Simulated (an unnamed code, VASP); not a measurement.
## TiCo3 in VASP and in the unnamed code

```xyz
4
Lattice="3.6591 0.0754 -0.0053 0.0754 3.6456 -0.0024 -0.0053 -0.0024 3.5997" Properties=species:S:1:pos:R:3 pbc="T T T"
Ti    0.0261   -0.0860   -0.0692
Co    0.1437    1.7937    1.8105
Co    1.7927    0.1335    1.9862
Co    1.8313    2.0787    0.1743
```

Change from the starting cell: kmesh displaced: [4, 4, 4] Gamma-centred.

Alike in both runs: task single point; functional PBEsol; k mesh 4 × 4 × 4; occupations gaussian, width 0.1 eV; collinear spin.

```csv
,VASP,unnamed code
version,VASP 6.6.1,unnamed code
potentials or method,"VASP PAW PBE potentials, release 64 (Ti_sv, Co), cutoff 520 eV","scalar-relativistic, plane waves, PAW"
valence electrons in the cell,39,63
```

```csv
,VASP,unnamed code,unnamed code less VASP
gap on the k mesh at the Fermi level (eV),none,none,-
pressure (GPa),-7.9,-7.4,+0.51
"traceless stress, the component that is largest in VASP (GPa)",-5.64,-5.67,-0.031
rms of the force components (eV/Å),0.882,0.897,+0.0151
net moment per atom (μB),0.65,0.67,+0.016
size of the moment on the site where the two differ most (μB),0.36,0.29,-0.074
```

VASP's potentials were made for PBE, not for PBEsol. Site moments also hang on the region over which each program counts them. Atom by atom the forces differ by 0.018 eV/Å (rms over components). A gap of «none» marks a metal or a gap that the smearing closes. The functional is the same, so the differences come from potentials, cutoffs and numerics. VASP's potentials hold 39 valence electrons a cell and the unnamed code's 63, so a difference there can come from the potentials and not from the codes.

The k mesh is coarse, so the values compare programs but aren't converged.

Cost of the runs:

- unnamed code: 31 s of wall time on 1 thread of an Intel Xeon Platinum 8259CL (Skylake/Cascade Lake), started by `dft run input.yaml --threads 1 --pin off --max-ram 2560MiB --backend cpu --events-out ev --progress --plain --runs-dir out`.

Each run was timed once on a shared host, so it is rough. A run may also have computed things that aren't shown. The unnamed code was a development build. These times show the scale of the cost.
